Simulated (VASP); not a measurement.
Set up this calculation in VASP 6.6.1, as the native input.

```
Task                   : single point
Functional             : PBEsol
Dispersion             : D4
Potentials or basis    : VASP PAW PBE potentials, release 64 (S, Mo_sv, Se)
Cutoff                 : 400 eV
k mesh                 : 12 × 12 × 1
Occupations            : gaussian, width 0.04 eV
Spin                   : no spin polarisation
Dipole correction      : yes
Further INCAR settings : ALGO = Normal; EDIFF = 1e-06; NBANDS = 20; NELMDL = -8
```

The structure of MoSeS lies in POSCAR:

```
MoSeS
1.0
    3.1854261521      0.0000000000      0.0000000000
   -1.5927130761      2.7586599696      0.0000000000
    0.0000000000      0.0000000000     32.7567041131
S Mo Se
1 1 1
Direct
    0.6666666667      0.3333333333      0.6594538353
    0.3333333333      0.6666666667      0.7093399810
    0.6666666667      0.3333333333      0.7611482713
```

One way to write it, as run:

INCAR

```
SYSTEM = MoSeS
PREC = Accurate ; ENCUT = 400
EDIFF = 1E-6 ; ISMEAR = 0
SIGMA = 0.04 ; LREAL = .FALSE.
LASPH = .TRUE. ; NELM = 120
ALGO = Normal ; ISIF = 2
LWAVE = .FALSE. ; LCHARG = .TRUE.
LDIPOL = .TRUE. ; IDIPOL = 3
DIPOL = 0.5 0.5 0.710 ; GGA = PS
IVDW = 13 ; LELF = .TRUE.
LVHAR = .TRUE. ; LVACPOTAV = .TRUE.
NBANDS = 20 ; GGA_COMPAT = .FALSE.
NELMDL = -8
```

KPOINTS

```
Automatic mesh
0
G
  12 12 1
  0 0 0
```

Potentials or basis: VASP PAW PBE potentials, release 64 (S, Mo_sv, Se).

Command:

```bash
$ cat potpaw_PBE.64/S/POTCAR potpaw_PBE.64/Mo_sv/POTCAR potpaw_PBE.64/Se/POTCAR > POTCAR
$ mpirun -np 1 vasp_std > vasp.out
```

It gave:

```json
{"Largest force": "1.606 eV/Å", "Band gap on the k mesh": "1.57 eV (least direct gap 1.83 eV)", "Dispersion energy per atom": "-0.179 eV"}
```

Caveat: the PAW data sets were made with another functional, which shifts forces and pressure a little.

Wall time 91 s on 1 thread of Intel Xeon 8481C, on a shared host, peak memory 0.36 GiB.
